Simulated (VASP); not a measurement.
# Al16O in VASP: further runs

The runs below take Al16O through relaxation of the atoms, with PBE.

All numbers are computed with VASP 6.6.1; they aren't measurements. Logs are shortened: lines on timing, memory, paths and dates and some standing lists are left out, and cuts for length are marked.

## (1) The cell of the first run

The cell holds a slab with vacuum, 17 atoms: a = 5.714 Å, b = 8.080 Å, c = 19.743 Å, α = 90.00°, β = 90.00°, γ = 90.00°.

## (2) Relaxation of the atoms, PBE

INCAR reads:

```
PREC     = Accurate       # precision mode
ENCUT    = 520            # plane-wave cutoff, eV
EDIFF    = 1E-6           # SCF threshold, eV
ISMEAR   = 0              # smearing method
SIGMA    = 0.1            # smearing width, eV
LREAL    = Auto         
LASPH    = T              # aspherical terms in the spheres
NELM     = 80             # most SCF steps
ALGO     = Fast           # electronic algorithm
ISIF     = 2              # what is computed and relaxed
LWAVE    = F              # write WAVECAR
LCHARG   = F              # write CHGCAR
LDIPOL   = T            
IDIPOL   = 3            
DIPOL    = 0.5 0.5 0.320
GGA      = PE             # functional
IBRION   = 2              # ionic algorithm
NSW      = 36             # ionic steps
EDIFFG   = -0.025         # ionic threshold
KPAR     = 4
```

KPOINTS reads:

```
Automatic mesh
0
Gamma
  5 4 1
```

POSCAR reads:

```
Al16O
1.0
    5.7135165838      0.0000000000      0.0000000000
    0.0000000000      8.0801326416      0.0000000000
    0.0000000000      0.0000000000     19.7432786844
Al O
16 1
Selective dynamics
Direct
    0.2500000000      0.2500000000      0.2026005946  F F F
    0.2500000000      0.7500000000      0.2026005946  F F F
    0.7500000000      0.2500000000      0.2026005946  F F F
    0.7500000000      0.7500000000      0.2026005946  F F F
    0.0000000000      0.0000000000      0.2749482107  F F F
    0.0000000000      0.5000000000      0.2749482107  F F F
    0.5000000000      0.0000000000      0.2749482107  F F F
    0.5000000000      0.5000000000      0.2749482107  F F F
    0.2500000000      0.2500000000      0.3495466410  F F F
    0.2500000000      0.7500000000      0.3495466410  F F F
    0.7500000000      0.2500000000      0.3495466410  F F F
    0.7500000000      0.7500000000      0.3495466410  F F F
    0.0000000000      0.0000000000      0.4175232906  F F F
    0.0000000000      0.5000000000      0.4175232906  F F F
    0.5000000000      0.0000000000      0.4175232906  F F F
    0.5000000000      0.5000000000      0.4175232906  F F F
    0.0000000000      0.1875000000      0.4604585559  F F T
```

Potentials or basis: VASP PAW PBE potentials, release 64 (Al, O).

Run with:

```console
$ cat potpaw_PBE.64/Al/POTCAR potpaw_PBE.64/O/POTCAR > POTCAR
$ mpirun -np 4 vasp_std > vasp.out
```

OUTCAR:

```text
PREC = Accurate
   ENCUT = 520
   EDIFF = 1E-6
   ISMEAR = 0
   LREAL = Auto
   LASPH = T
   NELM = 80
   ISIF = 2
   GGA = PE
   IBRION = 2
   NSW = 36
   EDIFFG = -0.025

 ion  position               nearest neighbor table
   1  0.250  0.250  0.203-   3 2.86   3 2.86   6 2.86   7 2.86   8 2.86   5 2.86   9 2.90
   2  0.250  0.750  0.203-   4 2.86   4 2.86   6 2.86   7 2.86   8 2.86   5 2.86  10 2.90
   3  0.750  0.250  0.203-   1 2.86   1 2.86   6 2.86   7 2.86   8 2.86   5 2.86  11 2.90
   4  0.750  0.750  0.203-   2 2.86   2 2.86   6 2.86   7 2.86   8 2.86   5 2.86  12 2.90
   5  0.000  0.000  0.275-  13 2.81   7 2.86   7 2.86   4 2.86   1 2.86   2 2.86   3 2.86  11 2.88
                            12 2.88   9 2.88  10 2.88
   6  0.000  0.500  0.275-  14 2.81   8 2.86   8 2.86   4 2.86   1 2.86   2 2.86   3 2.86  11 2.88
                            12 2.88   9 2.88  10 2.88
   7  0.500  0.000  0.275-  15 2.81   5 2.86   5 2.86   4 2.86   1 2.86   2 2.86   3 2.86  11 2.88
                            12 2.88   9 2.88  10 2.88
   8  0.500  0.500  0.275-  16 2.81   6 2.86   6 2.86   4 2.86   1 2.86   2 2.86   3 2.86  11 2.88
                            12 2.88   9 2.88  10 2.88
   9  0.250  0.250  0.350-  17 2.66  14 2.81  15 2.81  16 2.81  13 2.81  11 2.86  11 2.86   8 2.88
                             5 2.88   6 2.88   7 2.88   1 2.90
  10  0.250  0.750  0.350-  13 2.81  14 2.81  15 2.81  16 2.81  12 2.86  12 2.86   7 2.88   8 2.88
                             5 2.88   6 2.88   2 2.90
  11  0.750  0.250  0.350-  17 2.66  14 2.81  15 2.81  16 2.81  13 2.81   9 2.86   9 2.86   8 2.88
                             5 2.88   6 2.88   7 2.88   3 2.90
  12  0.750  0.750  0.350-  13 2.81  14 2.81  15 2.81  16 2.81  10 2.86  10 2.86   7 2.88   8 2.88
                             5 2.88   6 2.88   4 2.90
  13  0.000  0.000  0.418-  17 1.74  10 2.81  11 2.81  12 2.81   9 2.81   5 2.81  15 2.86  15 2.86

  14  0.000  0.500  0.418-  17 2.66  10 2.81  11 2.81  12 2.81   9 2.81   6 2.81  16 2.86  16 2.86

  15  0.500  0.000  0.418-   9 2.81  10 2.81  11 2.81  12 2.81   7 2.81  13 2.86  13 2.86
  16  0.500  0.500  0.418-   9 2.81  10 2.81  11 2.81  12 2.81   8 2.81  14 2.86  14 2.86
  17  0.000  0.188  0.460-  13 1.74  11 2.66   9 2.66  14 2.66

  LATTYP: Found a simple orthorhombic cell.
 ALAT       =     5.7135165838
 B/A-ratio  =     1.4142135624
 C/A-ratio  =     3.4555388778

  Lattice vectors:

 A1 = (   5.7135165838,   0.0000000000,   0.0000000000)
 A2 = (   0.0000000000,   8.0801326416,   0.0000000000)
 A3 = (   0.0000000000,   0.0000000000,  19.7432786844)

Analysis of symmetry for initial positions (statically):
=====================================================================
 Subroutine PRICEL returns:
 Original cell was already a primitive cell.

 Routine SETGRP: Setting up the symmetry group for a
 simple orthorhombic supercell.

 Subroutine GETGRP returns: Found  2 space group operations
 (whereof  2 operations were pure point group operations)
 out of a pool of  8 trial point group operations.

The static configuration has the point symmetry C_1h.

Analysis of symmetry for dynamics (positions and initial velocities):
=====================================================================
 Subroutine PRICEL returns:
 Original cell was already a primitive cell.

 Routine SETGRP: Setting up the symmetry group for a
 simple orthorhombic supercell.

 Subroutine GETGRP returns: Found  2 space group operations
 (whereof  2 operations were pure point group operations)
 out of a pool of  8 trial point group operations.

The dynamic configuration has the point symmetry C_1h.

Analysis of constrained symmetry for selective dynamics:
=====================================================================
 Subroutine PRICEL returns:
 Original cell was already a primitive cell.

 Routine SETGRP: Setting up the symmetry group for a
 simple orthorhombic supercell.

 Subroutine GETGRP returns: Found  2 space group operations
 (whereof  2 operations were pure point group operations)
 out of a pool of  8 trial point group operations.

The constrained configuration has the point symmetry C_1h.

 Subroutine INISYM returns: Found  2 space group operations
 (whereof  2 operations are pure point group operations),
 and found     1 'primitive' translations

----------------------------------------------------------------------------------------

                                     Primitive cell

  volume of cell :     911.4676

  direct lattice vectors                    reciprocal lattice vectors
[... 67 lines left out ...]
 Subroutine IBZKPT returns following result:
 ===========================================

 Found      9 irreducible k-points:

 Following reciprocal coordinates:
            Coordinates               Weight
  0.000000  0.000000  0.000000      1.000000
  0.200000  0.000000  0.000000      2.000000
  0.400000  0.000000  0.000000      2.000000
  0.000000  0.250000  0.000000      2.000000
  0.200000  0.250000  0.000000      4.000000
  0.400000  0.250000  0.000000      4.000000
  0.000000  0.500000  0.000000      1.000000
  0.200000  0.500000  0.000000      2.000000
  0.400000  0.500000  0.000000      2.000000
   k-points           NKPTS =      9   k-points in BZ     NKDIM =      9   number of bands    NBANDS=     36
   number of dos      NEDOS =    301   number of ions     NIONS =     17
   total plane-waves  NPLWV = 378000
   dimension x,y,z NGX =    42 NGY =   60 NGZ =  150
   dimension x,y,z NGXF=    84 NGYF=  120 NGZF=  300
   ions per type =              16   1
   NGX,Y,Z   is equivalent  to a cutoff of  12.22, 12.34, 12.63 a.u.
   NGXF,Y,Z  is equivalent  to a cutoff of  24.44, 24.69, 25.26 a.u.
 SYSTEM =  unknown system
   PREC   = accura    normal or accurate (medium, high low for compatibility)
   ISTART =      0    job   : 0-new  1-cont  2-samecut
   ICHARG =      2    charge: 1-file 2-atom 10-const
   ISPIN  =      1    spin polarized calculation?
   LNONCOLLINEAR =      F non collinear calculations
   LSORBIT =      F    spin-orbit coupling
   LASPH  =      T    aspherical Exc in radial PAW
   ENCUT  =  520.0 eV  38.22 Ry    6.18 a.u.  10.62 15.02 36.71*2*pi/ulx,y,z
   NELM   =     80;   NELMIN=  2; NELMDL= -5     # of ELM steps
   EDIFF  = 0.1E-05   stopping-criterion for ELM
   LREAL  =      T    real-space projection
   EDIFFG = -.3E-01   stopping-criterion for IOM
   NSW    =     36    number of steps for IOM
   IBRION =      2    ionic relax: 0-MD 1-quasi-New 2-CG
   NFREE  =      1    steps in history (QN), initial steepest desc. (CG)
   ISIF   =      2    stress and relaxation
   ISYM   =      2    0-nonsym 1-usesym 2-fastsym
   POTIM  = 0.5000    time-step for ionic-motion
   TEBEG  =    0.0;   TEEND  =   0.0 temperature during run
   PSTRESS=    0.0 pullay stress
   NELECT =      54.0000    total number of electrons
   NUPDOWN=      -1.0000    fix difference up-down
   EMIN   =  10.00;   EMAX   =-10.00  energy-range for DOS
   EFERMI =   0.00;   METHOD = LEGACY
   ISMEAR =     0;   SIGMA  =   0.10  broadening in eV -4-tet -1-fermi 0-gaus
   EFERMI_NEDOS =   21; number of points for ismear=-14 and -15
   IALGO  =     68    algorithm
   IMIX   =      4    mixing-type and parameters
     AMIX     =   0.40;   BMIX     =  1.00
     AMIX_MAG =   1.60;   BMIX_MAG =  1.00
  volume/ion in A,a.u.               =      53.62       361.82
  Fermi-wavevector in a.u.,A,eV,Ry     =   0.638203  1.206029  5.541699  0.407303
  Thomas-Fermi vector in A             =   1.703466
   LORBIT       =      0    0 simple, 1 ext, 2 COOP (PROOUT), +10 PAW based schemes
   GGA     = PE    functional components
   LHFCALC =     F    Hartree Fock is set to
   AEXX    =    0.0000 exact exchange contribution
   IVDW    =     0    specifies the selected vdW correction
   LEPSILON=     F    determine dielectric tensor
   LRPA    =     F    only Hartree local field effects (RPA)
 conjugate gradient relaxation of ions
 non-spin polarized calculation
 RMM-DIIS sequential band-by-band and
 Gauss-broadening in eV      SIGMA  =   0.10
  energy-cutoff  :      520.00
  volume of cell :      911.47
 maximum number of plane-waves:     24626
   NGX = 21   NGY = 31   NGZ = 73

--------------------------------------- Ionic step        1  -------------------------------------------

 number of electron      54.0000000 magnetization

 Free energy of the ion-electron system (eV)
  ---------------------------------------------------
  ext. energy  EPLUGINS =         0.00000000
  ---------------------------------------------------
  free energy    TOTEN  =       -61.63766422 eV

  energy without entropy =      -61.60783063  energy(sigma->0) =      -61.62274743

------------------------ aborting loop because EDIFF is reached ----------------------------------------

  FORCE on cell =-STRESS in cart. coord.  units (eV):
  Direction    XX          YY          ZZ          XY          YZ          ZX
  --------------------------------------------------------------------------------------
  -------------------------------------------------------------------------------------
  Total      -12.2851287     -4.9537320     -3.0538933      0.0000000      0.1784201      0.0000000
  in kB      -21.5947925     -8.7076675     -5.3681320      0.0000000      0.3136268      0.0000000
  external PRESSURE =     -11.8901973 kB  Pullay stress =       0.0000000 kB
[... 140 lines left out ...]
--------------------------------------- Ionic step        4  -------------------------------------------

 number of electron      54.0000000 magnetization

 dipolmoment           0.000000      0.000000      0.068611 electrons x Angstroem

 Free energy of the ion-electron system (eV)
  ---------------------------------------------------
  ext. energy  EPLUGINS =         0.00000000
  ---------------------------------------------------
  free energy    TOTEN  =       -61.75916066 eV

  energy without entropy =      -61.73301517  energy(sigma->0) =      -61.74608792

 E-fermi :  -0.7163     XC(G=0):  -4.0483

 val. band max:       -0.7636371703   @ k =   0.4000   0.5000   0.0000
 cond. band min:      -0.6721299917   @ k =   0.0000   0.2500   0.0000
 fundamental gap:      0.0915071786
 Fermi energy:        -0.7162533970

 k-point     1 :       0.0000    0.0000    0.0000
  band No.  band energies     occupation
      1     -18.9698      2.00000
      2     -10.7622      2.00000
      3      -8.6971      2.00000
      4      -8.5633      2.00000
      5      -8.2402      2.00000
      6      -6.6028      2.00000
[... 340 lines left out ...]
     35       1.4856      0.00000
     36       1.8082      0.00000

------------------------ aborting loop because EDIFF is reached ----------------------------------------

 vacuum level on the upper side and lower side of the slab       (xc-potential included)         0.119        -0.142

  FORCE on cell =-STRESS in cart. coord.  units (eV):
  Direction    XX          YY          ZZ          XY          YZ          ZX
  --------------------------------------------------------------------------------------
  -------------------------------------------------------------------------------------
  Total      -11.8650184     -0.4785921     -2.3435071      0.0000000      1.9532784      0.0000000
  in kB      -20.8563229     -0.8412689     -4.1194156      0.0000000      3.4334717      0.0000000
  external PRESSURE =      -8.6056691 kB  Pullay stress =       0.0000000 kB
[... 32 lines left out ...]
  FREE ENERGIE OF THE ION-ELECTRON SYSTEM (eV)
  ---------------------------------------------------
  free  energy   TOTEN  =       -61.7591606626 eV

  energy  without entropy=      -61.7330151691  energy(sigma->0) =      -61.74608792

 reached required accuracy - stopping structural energy minimisation

 vacuum level on the upper side and lower side of the slab         3.817         3.550
```

It took 8 min on 4 MPI ranks of Oxide Virtual Turin-like, shared host; peak memory 0.94 GiB.

Results:

- Free energy: -61.7592 eV
- Energy gained by relaxing: 7.1 meV/atom
- Ionic steps: 4
- Band gap on the k mesh: zero (bands 27 and 28 overlap by 0.64 eV)

The path:
| step | energy change (eV) | largest force on free atoms (eV/Å) | pressure (GPa) |
| --- | --- | --- | --- |
| 1 | 0.0000 | 1.1042 | -1.19 |
| 2 | -0.0515 | 0.8298 | -1.12 |
| 3 | -0.1210 | 0.0652 | -0.88 |
| 4 | -0.1215 | 0.0077 | -0.86 |

Final structure:
```yaml
crystal:
  lattice:
    - [5.71352, 0.00000, 0.00000]
    - [0.00000, 8.08013, 0.00000]
    - [0.00000, 0.00000, 19.74328]
  atoms:
    - { symbol: Al, position: [0.25000, 0.25000, 0.20260] }
    - { symbol: Al, position: [0.25000, 0.75000, 0.20260] }
    - { symbol: Al, position: [0.75000, 0.25000, 0.20260] }
    - { symbol: Al, position: [0.75000, 0.75000, 0.20260] }
    - { symbol: Al, position: [0.00000, 0.00000, 0.27495] }
    - { symbol: Al, position: [0.00000, 0.50000, 0.27495] }
    - { symbol: Al, position: [0.50000, 0.00000, 0.27495] }
    - { symbol: Al, position: [0.50000, 0.50000, 0.27495] }
    - { symbol: Al, position: [0.25000, 0.25000, 0.34955] }
    - { symbol: Al, position: [0.25000, 0.75000, 0.34955] }
    - { symbol: Al, position: [0.75000, 0.25000, 0.34955] }
    - { symbol: Al, position: [0.75000, 0.75000, 0.34955] }
    - { symbol: Al, position: [0.00000, 0.00000, 0.41752] }
    - { symbol: Al, position: [0.00000, 0.50000, 0.41752] }
    - { symbol: Al, position: [0.50000, 0.00000, 0.41752] }
    - { symbol: Al, position: [0.50000, 0.50000, 0.41752] }
    - { symbol: O, position: [0.00000, 0.18750, 0.44898] }
```

## (3) Relaxation of the atoms, PBE

INCAR reads:

```
SYSTEM = Al16O
PREC = Accurate
ENCUT = 520
EDIFF = 1E-7
ISMEAR = 0
SIGMA = 0.1
LREAL = Auto
LASPH = .TRUE.
NELM = 80
ALGO = Fast
ISIF = 2
LWAVE = .FALSE.
LCHARG = .FALSE.
LDIPOL = .TRUE.
IDIPOL = 3
DIPOL = 0.5 0.5 0.318
GGA = PE
IBRION = 2
NSW = 36
EDIFFG = -0.025
KPAR = 4
```

KPOINTS reads:

```
Automatic mesh
0
G
  5 4 1
  0 0 0
```

POSCAR: that of step 2 with these lines changed.

```diff
@@ -25,2 +25,2 @@
     0.5000000000      0.5000000000      0.4175232906  F F F
-    0.0000000000      0.1875000000      0.4604585559  F F T
+    0.2500000000      0.1875000000      0.4301086813  F F T
```

Potentials or basis: VASP PAW PBE potentials, release 64 (Al, O).

Run with:

```console
$ cat potpaw_PBE.64/Al/POTCAR potpaw_PBE.64/O/POTCAR > POTCAR
$ mpirun -np 4 vasp_std > vasp.out
```

It took 7.5 min on 4 MPI ranks of Oxide Virtual Turin-like, shared host; peak memory 0.92 GiB.

The run converged. Its results:

* Free energy: -62.6362 eV
* Energy gained by relaxing: 10.0 meV/atom
* Ionic steps: 2
* Band gap on the k mesh: zero (bands 27 and 28 overlap by 0.55 eV)

Step by step:
```
step  energy change (eV)  largest force on free atoms (eV/Å)  pressure (GPa)
   1              0.0000                              2.8172           -0.77
   2             -0.1697                              0.0190           -1.12
```

Final structure:
```
Al O
1.0
     5.71352    0.00000    0.00000
     0.00000    8.08013    0.00000
     0.00000    0.00000   19.74328
Al O
16 1
Direct
  0.25000 0.25000 0.20260
  0.25000 0.75000 0.20260
  0.75000 0.25000 0.20260
  0.75000 0.75000 0.20260
  0.00000 0.00000 0.27495
  0.00000 0.50000 0.27495
  0.50000 0.00000 0.27495
  0.50000 0.50000 0.27495
  0.25000 0.25000 0.34955
  0.25000 0.75000 0.34955
  0.75000 0.25000 0.34955
  0.75000 0.75000 0.34955
  0.00000 0.00000 0.41752
  0.00000 0.50000 0.41752
  0.50000 0.00000 0.41752
  0.50000 0.50000 0.41752
  0.25000 0.18750 0.43699
```

Levels at points of the mesh, in eV from the Fermi level:
```csv
k point,band 23,band 24,band 25,band 26,band 27,band 28,band 29,band 30,band 31,band 32
"(0.00, 0.00, 0.00)",-1.30,-1.17,-0.82,-0.62,-0.45,-0.14,0.15,0.48,0.93,1.33
"(0.00, 0.50, 0.00)",-1.03,-0.90,-0.84,-0.67,-0.58,-0.29,0.30,0.32,0.63,0.90
```

The gap in the log of VASP goes by the Fermi energy; the results here count the filled bands.